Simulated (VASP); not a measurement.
Write the native input for VASP 6.6.1 that does the following.

```
Task                   : single point
Functional             : PBE
Potentials or basis    : VASP PAW PBE potentials, release 64 (Ru_pv)
Cutoff                 : 520 eV
k mesh                 : 16 × 16 × 1
Occupations            : gaussian, width 0.1 eV
Spin                   : no spin polarisation
Dipole correction      : yes
Further INCAR settings : ALGO = Normal; EDIFF = 1e-07; NBANDS = 88
```

The structure of Ru lies in POSCAR:

```
Ru
1.0
    2.6789400000      0.0000000000      0.0000000000
    1.3394700000      2.3200300952      0.0000000000
    0.0000000000      0.0000000000     38.8100000000
Ru
11
Direct
    0.0000000000      0.0000000000      0.2231553557
    0.3333333333      0.3333333333      0.2769427139
    0.0000000000      0.0000000000      0.3325874614
    0.3333333333      0.3333333333      0.3886016034
    0.0000000000      0.0000000000      0.4443425662
    0.3333333333      0.3333333333      0.4999999996
    0.0000000000      0.0000000000      0.5556574332
    0.3333333333      0.3333333333      0.6113983954
    0.0000000000      0.0000000000      0.6674125382
    0.3333333333      0.3333333333      0.7230572869
    0.0000000000      0.0000000000      0.7768446460
```

These files were run (other wordings do the same):

INCAR

```
  ALGO = Normal
  DIPOL = 0.5 0.5 0.500
  EDIFF = 1E-7
  ENCUT = 520
  GGA = PE
  IDIPOL = 3
  ISIF = 2
  ISMEAR = 0
  LASPH = T
  LCHARG = F
  LDIPOL = T
  LREAL = F
  LWAVE = F
  NBANDS = 88
  NELM = 100
  PREC = Accurate
  SIGMA = 0.1
```

KPOINTS

```
k-points
0
Gamma
  16 16 1
```

Potentials or basis: VASP PAW PBE potentials, release 64 (Ru_pv).

Command:

```console
$ cat potpaw_PBE.64/Ru_pv/POTCAR > POTCAR
$ mpirun -np 1 vasp_std > vasp.out
```

Results of the run:

* Largest force: 0.011 eV/Å
* Band gap on the k mesh: zero (bands 77 and 78 overlap by 2.72 eV)

Wall time 34 min on 1 thread of Intel(R) Xeon(R) Platinum 8488C (Sapphire Rapids), with other jobs on the host, peak memory 0.63 GiB.
